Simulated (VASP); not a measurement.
Set up this calculation in VASP 6.6.1, as the native input.

* Task: relaxation of cell and atoms
* Functional: r2SCAN
* Potentials or basis: VASP PAW PBE potentials, release 64 (P)
* Cutoff: 600 eV
* k mesh: 26 × 26 × 26
* Occupations: gaussian, width 0.1 eV
* Spin: no spin polarisation
* Dipole correction: no
* Further INCAR settings: ALGO = Normal; EDIFF = 1e-07; IBRION = 2; EDIFFG = -0.01; NSW = 100; ISIF = 3

The system is P.

```
P
1.0
    -1.51489    1.51489    1.51489
     1.51489   -1.51489    1.51489
     1.51489    1.51489   -1.51489
P
1
Direct
  0.00000 0.00000 0.00000
```

This isn't the form of P at room conditions, which is orthorhombic.

These files were run (other wordings do the same):

POSCAR

```
P
1.0
   -1.5148925440      1.5148925440      1.5148925440
    1.5148925440     -1.5148925440      1.5148925440
    1.5148925440      1.5148925440     -1.5148925440
P
1
Direct
    0.0000000000      0.0000000000      0.0000000000
```

INCAR.step1

```
SYSTEM = P
ALGO = Normal ; EDIFF = 1E-4
ENCUT = 600 ; GGA = PE
ISMEAR = 0 ; LASPH = .TRUE.
LCHARG = .FALSE. ; LREAL = .FALSE.
LWAVE = .TRUE. ; NELM = 80
PREC = Accurate ; SIGMA = 0.1
```

INCAR.step2

```
SYSTEM = P
ALGO = Normal ; EDIFF = 1E-7
EDIFFG = -0.01 ; ENCUT = 600
IBRION = 2 ; ISIF = 3
ISMEAR = 0 ; ISTART = 1
LASPH = .TRUE. ; LCHARG = .FALSE.
LMIXTAU = .TRUE. ; LREAL = .FALSE.
LWAVE = .FALSE. ; METAGGA = R2SCAN
NELM = 80 ; NSW = 100
PREC = Accurate ; SIGMA = 0.1
```

KPOINTS

```
k-points
0
G
  26 26 26
  0 0 0
```

Potentials or basis: VASP PAW PBE potentials, release 64 (P).

The run is started by

```console
$ cat potpaw_PBE.64/P/POTCAR > POTCAR
$ cp INCAR.step1 INCAR
$ mpirun -np 1 vasp_std > vasp.out
$ cp INCAR.step2 INCAR
$ mpirun -np 1 vasp_std > vasp.out
```

Results of the run:

```yaml
Relaxed_volume: 14.33 Å³/atom
Relaxed_cell: a = 2.650 Å, b = 2.650 Å, c = 2.650 Å, α = 109.47°, β = 109.47°, γ = 109.47°
Space_group_after_relaxing_to_0.1_Å: Im-3m (No. 229)
Energy_gained_by_relaxing: 3.8 meV/atom
Ionic_steps: 3
Pressure_after_relaxing: 0.0 GPa
Band_gap_on_the_k_mesh: zero (an odd number of electrons rules out a gap without spin polarisation)
```

Caveat: the PAW data sets were made with another functional, which shifts forces and pressure a little; an odd number of electrons without spin polarisation forces a metal; a magnetic or distorted state may lie lower.

It took 10 min on 1 thread of Intel Xeon 8259CL, on a shared host, peak memory 0.18 GiB.
